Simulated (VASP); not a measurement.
Runs of VASP 6.6.1 on Li3SeF. The structure is that of space group Pm-3m (No. 221), or close to it. The cells are those of the table. 

```csv
task,level,cell,k mesh,cutoff (eV),smearing,gap on the mesh (eV),pressure (GPa)
single point,PBE,"a = 3.997 Å, 5 atoms",6 × 6 × 6,520,gaussian 0.02 eV,3.76,-
single point,PBE,"a = 3.996 Å, 5 atoms",6 × 6 × 6,750,gaussian 0.01 eV,(b),(a)
single point,PBE,"a = 4.012 Å, 5 atoms",4 × 4 × 4,520,gaussian 0.1 eV,3.67,-
relaxation of cell and atoms,PBE,"relaxed from a = 4.012 Å, 5 atoms",6 × 6 × 6,600,gaussian 0.02 eV,3.81,0.1
single point,r2SCAN,"a = 3.997 Å, 5 atoms",6 × 6 × 6,520,gaussian 0.02 eV,4.74,-
```

Alike in all rows: potentials or basis VASP PAW PBE potentials, release 64 (Li_sv, Se, F); no spin polarisation.

Estimate the missing entries.

(a) -0.2; (b) 3.75.

Caveats: the cutoff is under 1.25 times the usual one of these potentials, so pressure, stress and relaxed cells hold a basis-set (Pulay) error (at least some runs); the PAW data sets were made with another functional, which shifts forces and pressure a little (at least some runs).

A k mesh can miss the band edges, and the runs leave out spin-orbit coupling on Se.

Wall-clock times with 5 atoms in the input: PBE single point (3 runs), 13 to 31 s each; PBE cell relaxation, 40 s; r2SCAN single point, 1.8 min. They ran on one MPI rank of Intel Xeon 8481C or Intel Xeon Platinum 8259CL (Skylake/Cascade Lake). Launch command: `mpirun -np 1 vasp_std > vasp.out`. This isn't a like-for-like benchmark. The hosts were shared with other jobs.
